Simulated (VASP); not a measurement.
# Pa2Ge (Fm-3m) in VASP: notebook

Runs on Pa2Ge. Level: PBE. Tasks: single point.

All numbers are computed with VASP 6.6.1; they aren't measurements. Logs are shortened: lines on timing, memory, paths and dates and some standing lists are left out, and cuts for length are marked.

**1. The cell of the first run**

Symmetry: Fm-3m, No. 225, cubic system. Conventional cell: a = 6.953 Å, b = 6.953 Å, c = 6.953 Å, α = 90.00°, β = 90.00°, γ = 90.00°. Pa (site symmetry -43m) has 4 Ge at 3.01 Å and 6 Pa at 3.48 Å within 4.0 Å. Ge (site symmetry m-3m) has 8 Pa at 3.01 Å within 4.0 Å.

**2. Single point, PBE, collinear spin**

Contents of INCAR:

```
SYSTEM = Pa2Ge
  PREC = Accurate
  ENCUT = 520
  EDIFF = 1E-6
  ISMEAR = 0
  SIGMA = 0.05
  LREAL = .FALSE.
  LASPH = .TRUE.
  NELM = 150
  ALGO = Normal
  ISIF = 2
  LWAVE = .FALSE.
  LCHARG = .FALSE.
  ISPIN = 2
  MAGMOM = 2 2 0
  LORBIT = 11
  LMAXMIX = 6
  GGA = PE
  NBANDS = 31
```

Contents of KPOINTS:

```
regular mesh
0
G
  6 6 6
  0 0 0
```

Contents of POSCAR:

```
Pa2Ge
1.0
    0.0000000000      3.4766444954      3.4766444954
    3.4766444954      0.0000000000      3.4766444954
    3.4766444954      3.4766444954      0.0000000000
Pa Ge
2 1
Direct
    0.2500000000      0.2500000000      0.2500000000
    0.7500000000      0.7500000000      0.7500000000
    0.0000000000      0.0000000000      0.0000000000
```

Potentials or basis: VASP PAW PBE potentials, release 64 (Pa, Ge_d).

The run is started by

```bash
cat potpaw_PBE.64/Pa/POTCAR potpaw_PBE.64/Ge_d/POTCAR > POTCAR
mpirun -np 1 vasp_std > vasp.out
```

OUTCAR:

```text
SYSTEM = Pa2Ge
   PREC = Accurate
   ENCUT = 520
   EDIFF = 1E-6
   ISMEAR = 0
   LREAL = .FALSE.
   LASPH = .TRUE.
   NELM = 150
   ISIF = 2
   ISPIN = 2
   LORBIT = 11
   GGA = PE

 ion  position               nearest neighbor table
   1  0.250  0.250  0.250-   3 3.01   3 3.01   3 3.01   3 3.01   2 3.48   2 3.48   2 3.48   2 3.48
                             2 3.48   2 3.48
   2  0.750  0.750  0.750-   3 3.01   3 3.01   3 3.01   3 3.01   1 3.48   1 3.48   1 3.48   1 3.48
                             1 3.48   1 3.48
   3  0.000  0.000  0.000-   2 3.01   2 3.01   2 3.01   1 3.01   2 3.01   1 3.01   1 3.01   1 3.01

  LATTYP: Found a face centered cubic cell.
 ALAT       =     6.9532889908

  Lattice vectors:

 A1 = (   0.0000000000,   3.4766444954,   3.4766444954)
 A2 = (   3.4766444954,   0.0000000000,   3.4766444954)
 A3 = (   3.4766444954,   3.4766444954,   0.0000000000)

Analysis of symmetry for initial positions (statically):
=====================================================================
 Subroutine PRICEL returns:
 Original cell was already a primitive cell.

 Routine SETGRP: Setting up the symmetry group for a
 face centered cubic supercell.

 Subroutine GETGRP returns: Found 48 space group operations
 (whereof 48 operations were pure point group operations)
 out of a pool of 48 trial point group operations.

The static configuration has the point symmetry O_h .

Analysis of symmetry for dynamics (positions and initial velocities):
=====================================================================
 Subroutine PRICEL returns:
 Original cell was already a primitive cell.

 Routine SETGRP: Setting up the symmetry group for a
 face centered cubic supercell.

 Subroutine GETGRP returns: Found 48 space group operations
 (whereof 48 operations were pure point group operations)
 out of a pool of 48 trial point group operations.

The dynamic configuration has the point symmetry O_h .

Analysis of structural, dynamic, and magnetic symmetry:
=====================================================================
 Subroutine PRICEL returns:
 Original cell was already a primitive cell.

 Routine SETGRP: Setting up the symmetry group for a
 face centered cubic supercell.

 Subroutine GETGRP returns: Found 48 space group operations
 (whereof 48 operations were pure point group operations)
 out of a pool of 48 trial point group operations.

The overall configuration has the point symmetry O_h .

 Subroutine INISYM returns: Found 48 space group operations
 (whereof 48 operations are pure point group operations),
 and found     1 'primitive' translations

----------------------------------------------------------------------------------------

                                     Primitive cell

  volume of cell :      84.0448

  direct lattice vectors                    reciprocal lattice vectors
     0.000000000  3.476644495  3.476644495    -0.143816833  0.143816833  0.143816833
     3.476644495  0.000000000  3.476644495     0.143816833 -0.143816833  0.143816833
     3.476644495  3.476644495  0.000000000     0.143816833  0.143816833 -0.143816833

  length of vectors
     4.916717797  4.916717797  4.916717797     0.249098061  0.249098061  0.249098061

  position of ions in fractional coordinates (direct lattice)
     0.250000000  0.250000000  0.250000000
     0.750000000  0.750000000  0.750000000
     0.000000000  0.000000000  0.000000000

  ion indices of the primitive-cell ions
   primitive index   ion index
                 1           1
                 2           2
                 3           3

----------------------------------------------------------------------------------------

 KPOINTS: regular mesh

Automatic generation of k-mesh.
 Grid dimensions read from file:
 generate k-points for:    6    6    6

 Generating k-lattice:

  Cartesian coordinates                     Fractional coordinates (reciprocal lattice)
    -0.023969472  0.023969472  0.023969472     0.166666667  0.000000000  0.000000000
     0.023969472 -0.023969472  0.023969472     0.000000000  0.166666667  0.000000000
     0.023969472  0.023969472 -0.023969472     0.000000000  0.000000000  0.166666667

  Length of vectors
     0.041516344  0.041516344  0.041516344

  Shift w.r.t. Gamma in fractional coordinates (k-lattice)
     0.000000000  0.000000000  0.000000000

 Subroutine IBZKPT returns following result:
 ===========================================

 Found     16 irreducible k-points:

 Following reciprocal coordinates:
            Coordinates               Weight
  0.000000  0.000000  0.000000      1.000000
  0.166667  0.000000  0.000000      8.000000
  0.333333  0.000000  0.000000      8.000000
  0.500000  0.000000  0.000000      4.000000
  0.166667  0.166667  0.000000      6.000000
  0.333333  0.166667  0.000000     24.000000
[... 8 lines left out ...]
 -0.333333  0.333333  0.166667     24.000000
 -0.333333  0.500000  0.166667     12.000000
   k-points           NKPTS =     16   k-points in BZ     NKDIM =     16   number of bands    NBANDS=     31
   number of dos      NEDOS =    301   number of ions     NIONS =      3
   total plane-waves  NPLWV =  64000
   dimension x,y,z NGX =    40 NGY =   40 NGZ =   40
   dimension x,y,z NGXF=    80 NGYF=   80 NGZF=   80
   ions per type =               2   1
   NGX,Y,Z   is equivalent  to a cutoff of  13.52, 13.52, 13.52 a.u.
   NGXF,Y,Z  is equivalent  to a cutoff of  27.05, 27.05, 27.05 a.u.
 SYSTEM =  Pa2Ge
   PREC   = accura    normal or accurate (medium, high low for compatibility)
   ISTART =      0    job   : 0-new  1-cont  2-samecut
   ICHARG =      2    charge: 1-file 2-atom 10-const
   ISPIN  =      2    spin polarized calculation?
   LNONCOLLINEAR =      F non collinear calculations
   LSORBIT =      F    spin-orbit coupling
   LASPH  =      T    aspherical Exc in radial PAW
   ENCUT  =  520.0 eV  38.22 Ry    6.18 a.u.   9.14  9.14  9.14*2*pi/ulx,y,z
   NELM   =    150;   NELMIN=  2; NELMDL= -5     # of ELM steps
   EDIFF  = 0.1E-05   stopping-criterion for ELM
   LREAL  =      F    real-space projection
   EDIFFG = 0.1E-04   stopping-criterion for IOM
   NSW    =      0    number of steps for IOM
   IBRION =     -1    ionic relax: 0-MD 1-quasi-New 2-CG
   NFREE  =      0    steps in history (QN), initial steepest desc. (CG)
   ISIF   =      2    stress and relaxation
   ISYM   =      2    0-nonsym 1-usesym 2-fastsym
   POTIM  = 0.5000    time-step for ionic-motion
   TEBEG  =    0.0;   TEEND  =   0.0 temperature during run
   PSTRESS=    0.0 pullay stress
   NELECT =      40.0000    total number of electrons
   NUPDOWN=      -1.0000    fix difference up-down
   EMIN   =  10.00;   EMAX   =-10.00  energy-range for DOS
[... 5 lines left out ...]
     AMIX     =   0.40;   BMIX     =  1.00
     AMIX_MAG =   1.60;   BMIX_MAG =  1.00
  volume/ion in A,a.u.               =      28.01       189.05
  Fermi-wavevector in a.u.,A,eV,Ry     =   1.278178  2.415405 22.228356  1.633738
  Thomas-Fermi vector in A             =   2.410735
   LORBIT       =     11    0 simple, 1 ext, 2 COOP (PROOUT), +10 PAW based schemes
   GGA     = PE    functional components
   LHFCALC =     F    Hartree Fock is set to
   AEXX    =    0.0000 exact exchange contribution
   IVDW    =     0    specifies the selected vdW correction
   LEPSILON=     F    determine dielectric tensor
   LRPA    =     F    only Hartree local field effects (RPA)
 spin polarized calculation
 Gauss-broadening in eV      SIGMA  =   0.05
  energy-cutoff  :      520.00
  volume of cell :       84.04
 maximum number of plane-waves:      2285
 NGX is ok and might be reduce to    40
   NGX = 19   NGY = 19   NGZ = 19

 number of electron      39.9999990 magnetization       2.3410717

 Free energy of the ion-electron system (eV)
  ---------------------------------------------------
  ext. energy  EPLUGINS =         0.00000000
  ---------------------------------------------------
  free energy    TOTEN  =       -22.71637845 eV

  energy without entropy =      -22.70496107  energy(sigma->0) =      -22.71066976

 E-fermi :   8.8520     XC(G=0): -10.8111

 val. band max:        8.8494564433   @ k =   0.5000   0.1667   0.0000
 cond. band min:       8.8565383436   @ k =   0.5000   0.0000   0.0000
 fundamental gap:      0.0070819003
 Fermi energy:         8.8520079740

 spin component 1

 k-point     1 :       0.0000    0.0000    0.0000
  band No.  band energies     occupation
      1     -33.7148      1.00000
      2     -33.4816      1.00000
      3     -15.1767      1.00000
      4     -15.1767      1.00000
      5     -15.1767      1.00000
      6     -15.1308      1.00000
[... 23 lines left out ...]
     30       9.8099      0.00000
     31       9.9007      0.00000
[... 478 lines left out ...]
  band No.  band energies     occupation
      1     -33.6157      1.00000
      2     -33.5770      1.00000
      3     -15.1670      1.00000
      4     -15.1651      1.00000
      5     -15.1606      1.00000
      6     -15.1325      1.00000
[... 23 lines left out ...]
     30       9.9039      0.00000
     31       9.9815      0.00000
 Fermi energy:         8.8520079740

 spin component 2

 k-point     1 :       0.0000    0.0000    0.0000
  band No.  band energies     occupation
      1     -33.2312      1.00000
      2     -33.0016      1.00000
      3     -15.1771      1.00000
      4     -15.1771      1.00000
      5     -15.1771      1.00000
      6     -15.1346      1.00000
[... 23 lines left out ...]
     30      10.2106      0.00000
     31      10.3479      0.00000
[... 479 lines left out ...]
      1     -33.1335      1.00000
      2     -33.0955      1.00000
      3     -15.1688      1.00000
      4     -15.1669      1.00000
      5     -15.1626      1.00000
      6     -15.1361      1.00000
[... 23 lines left out ...]
     30      10.2465      0.00000
     31      10.3537      0.00000

------------------------ aborting loop because EDIFF is reached ----------------------------------------

  FORCE on cell =-STRESS in cart. coord.  units (eV):
  Direction    XX          YY          ZZ          XY          YZ          ZX
  --------------------------------------------------------------------------------------
  -------------------------------------------------------------------------------------
  Total       -2.7794881     -2.7794881     -2.7794881      0.0000000      0.0000000      0.0000000
  in kB      -52.9864166    -52.9864166    -52.9864166      0.0000000      0.0000000      0.0000000
  external PRESSURE =     -52.9864166 kB  Pullay stress =       0.0000000 kB

 VOLUME and BASIS-vectors are now :
 -----------------------------------------------------------------------------
  energy-cutoff  :      520.00
  volume of cell :       84.04
      direct lattice vectors                 reciprocal lattice vectors
     0.000000000  3.476644495  3.476644495    -0.143816833  0.143816833  0.143816833
     3.476644495  0.000000000  3.476644495     0.143816833 -0.143816833  0.143816833
     3.476644495  3.476644495  0.000000000     0.143816833  0.143816833 -0.143816833

 POSITION                                       TOTAL-FORCE (eV/Angst)
 -----------------------------------------------------------------------------------
      1.73832      1.73832      1.73832        -0.000000      0.000000      0.000000
      5.21497      5.21497      5.21497         0.000000     -0.000000     -0.000000
      0.00000      0.00000      0.00000        -0.000000      0.000000     -0.000000
 -----------------------------------------------------------------------------------
    total drift:                               -0.000000      0.000000      0.000000

  FREE ENERGIE OF THE ION-ELECTRON SYSTEM (eV)
  ---------------------------------------------------
  free  energy   TOTEN  =       -22.7163784466 eV

  energy  without entropy=      -22.7049610713  energy(sigma->0) =      -22.71066976

 total charge

# of ion       s       p       d       f       tot
--------------------------------------------------
    1        2.179   5.806   1.348   1.271  10.604
    2        2.179   5.806   1.348   1.271  10.604
    3        1.138   1.320  10.028   0.000  12.485
--------------------------------------------------
tot          5.496  12.931  12.724   2.543  33.694

 magnetization (x)

# of ion       s       p       d       f       tot
--------------------------------------------------
    1        0.035   0.019   0.223   0.679   0.956
    2        0.035   0.019   0.223   0.679   0.956
    3       -0.007  -0.028   0.016   0.000  -0.019
--------------------------------------------------
tot          0.064   0.009   0.463   1.358   1.894
```

Run time: 2 min. Hardware: 1 thread of Intel Xeon Platinum 8259CL at 2.50GHz (Skylake/Cascade Lake), shared host; peak memory 0.33 GiB.

Results:

| Quantity | Value |
| --- | --- |
| Free energy | -22.7164 eV |
| Pressure | -5.3 GPa |
| Net moment | 2.34 μB per cell |
| Site moments | Pa +0.96; Ge -0.02 μB |
| Valence electrons inside the program's atomic spheres | Pa 10.60; Ge 12.48 |

Caveat: the cell stands under tension; spin-orbit coupling is left out, which moves the levels of the heavy elements.

**3. Single point, PBE, collinear spin**

This run uses another cell than the first one, of 25.67 Å³/atom.

Contents of INCAR:

```
ALGO = Normal
EDIFF = 1E-6
ENCUT = 520
GGA = PE
ISIF = 2
ISMEAR = 0
ISPIN = 2
LASPH = T
LCHARG = F
LMAXMIX = 6
LORBIT = 11
LREAL = F
LWAVE = F
MAGMOM = 0.34 0.34 0
NBANDS = 31
NELM = 150
PREC = Accurate
SIGMA = 0.05
```

Contents of KPOINTS:

```
k-points
0
Gamma
  10 10 10
```

Contents of POSCAR:

```
Pa2Ge
1.0
    0.0000000000      3.3767212343      3.3767212343
    3.3767212343      0.0000000000      3.3767212343
    3.3767212343      3.3767212343      0.0000000000
Pa Ge
2 1
Direct
    0.2500000000      0.2500000000      0.2500000000
    0.7500000000      0.7500000000      0.7500000000
    0.0000000000      0.0000000000      0.0000000000
```

Potentials or basis: VASP PAW PBE potentials, release 64 (Pa, Ge_d).

The run is started by

```bash
cat potpaw_PBE.64/Pa/POTCAR potpaw_PBE.64/Ge_d/POTCAR > POTCAR
mpirun -np 1 vasp_std > vasp.out
```

Run time: 5.8 min. Hardware: 1 thread of Intel Xeon Platinum 8259CL at 2.50GHz (Skylake/Cascade Lake), shared host; peak memory 0.37 GiB.

It converged, with:

| Item | Value |
| --- | --- |
| Free energy | -22.8461 eV |
| Pressure | 0.3 GPa |
| Net moment | 0.20 μB per cell |
| Site moments | Pa +0.08; Ge -0.00 μB |
| Valence electrons inside the program's atomic spheres | Pa 10.75; Ge 12.59 |

Levels at points of the mesh, in eV from the Fermi level:
Spin up:
```tsv
k point	band 17	band 18	band 19	band 20	band 21	band 22	band 23	band 24
(0.00, 0.00, 0.00)	-3.85	-1.87	-1.87	-1.26	0.59	0.59	0.59	0.76
(0.50, 0.00, 0.00)	-2.54	-0.51	-0.41	-0.41	0.03	0.20	0.20	0.25
(0.50, 0.50, 0.00)	-1.37	-1.22	-0.88	-0.84	-0.21	0.56	0.66	0.67
```
Spin down:
| k point | band 17 | band 18 | band 19 | band 20 | band 21 | band 22 | band 23 | band 24 |
| --- | --- | --- | --- | --- | --- | --- | --- | --- |
| (0.00, 0.00, 0.00) | -3.83 | -1.80 | -1.80 | -1.23 | 0.62 | 0.62 | 0.62 | 0.80 |
| (0.50, 0.00, 0.00) | -2.52 | -0.48 | -0.37 | -0.37 | 0.08 | 0.25 | 0.25 | 0.31 |
| (0.50, 0.50, 0.00) | -1.35 | -1.20 | -0.81 | -0.78 | -0.18 | 0.59 | 0.70 | 0.72 |

Caveat: a moment this small can come from the mesh or the smearing; spin-orbit coupling is left out, which moves the levels of the heavy elements.
